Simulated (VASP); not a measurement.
Set up this calculation in VASP 6.6.1, as the native input.

```yaml
Task: single point
Functional: PBEsol
Potentials_or_basis: VASP PAW PBE potentials, release 64 (Ca_sv, O)
Cutoff: 600 eV
k_mesh: 8 × 8 × 8
Occupations: gaussian, width 0.02 eV
Spin: no spin polarisation
Dipole_correction: no
Further_INCAR_settings: ALGO = Normal; EDIFF = 1e-06; NBANDS = 15
```

The structure of CaO lies in POSCAR:

```
CaO
1.0
    0.0000000000      2.3833343076      2.3833343076
    2.3833343076      0.0000000000      2.3833343076
    2.3833343076      2.3833343076      0.0000000000
Ca O
1 1
Direct
    0.0000000000      0.0000000000      0.0000000000
    0.5000000000      0.5000000000      0.5000000000
```

One way to write it, as run:

INCAR

```
SYSTEM = CaO
ALGO = Normal ; EDIFF = 1E-6
ENCUT = 600 ; GGA = PS
GGA_COMPAT = .False. ; ISIF = 2
ISMEAR = 0 ; LASPH = .True.
LCHARG = .False. ; LREAL = .False.
LWAVE = .False. ; NBANDS = 15
NELM = 120 ; PREC = Accurate
SIGMA = 0.02
```

KPOINTS

```
k-points
0
Gamma
  8 8 8
  0 0 0
```

Potentials or basis: VASP PAW PBE potentials, release 64 (Ca_sv, O).

The run is started by

```bash
$ cat potpaw_PBE.64/Ca_sv/POTCAR potpaw_PBE.64/O/POTCAR > POTCAR
$ mpirun -np 1 vasp_std > vasp.out
```

It gave:

| Quantity | Value |
| --- | --- |
| Pressure | 0.6 GPa |
| Band gap on the k mesh | 3.52 eV (least direct gap 3.89 eV) |

Caveat: the PAW data sets were made with another functional, which shifts forces and pressure a little.

Run time: 12 s on 1 thread of AMD EPYC 7R43 64-Core Processor (Zen 3), on a shared host, peak memory 0.13 GiB.
